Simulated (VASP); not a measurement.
Input of a VASP 6.6.1 run:

INCAR

```
ALGO = Fast ; EDIFF = 1E-7
EDIFFG = -0.005 ; ENCUT = 600
IBRION = 2 ; ISIF = 3
ISMEAR = 0 ; LASPH = T
LCHARG = F ; LREAL = F
LWAVE = F ; NELM = 80
NSW = 100 ; PREC = Accurate
SIGMA = 0.1
```

KPOINTS

```
k-points
0
Gamma
  20 20 20
```

File POSCAR:

```
Cr
1.0
   -1.3950595363      1.3950595363      1.3950595363
    1.3950595363     -1.3950595363      1.3950595363
    1.3950595363      1.3950595363     -1.3950595363
Cr
1
Direct
    0.0000000000      0.0000000000      0.0000000000
```

Potentials or basis: VASP PAW LDA potentials, release 64 (Cr_pv).

The run is started by

```sh
$ cat potpaw_LDA.64/Cr_pv/POTCAR > POTCAR
$ mpirun -np 1 vasp_std > vasp.out
```

**Question.** Predict the space group after relaxing (to 0.05 Å).

**Answer.** Im-3m (No. 229).

**Question.** Estimate the relaxed volume.

**Answer.** 10.84 Å³/atom.

**Question.** Predict the band gap on the k mesh.

**Answer.** Zero (band 6 reaches 14.43 eV, above the bottom of band 7 at 10.72 eV).

Final structure:
```xyz
1
Lattice="-1.3942 1.3942 1.3942 1.3942 -1.3942 1.3942 1.3942 1.3942 -1.3942" Properties=species:S:1:pos:R:3 pbc="T T T"
Cr    0.0000    0.0000    0.0000
```

Caveat: the run has no spin polarisation. Spin polarisation is off, so any magnetic state and its effect on volume and gap are missing.

Cost: the LDA cell relaxation behind this took 53 s (wall time) on one MPI rank of Intel Xeon Platinum 8259CL (Skylake/Cascade Lake). The host was shared with other jobs, which can slow a run.
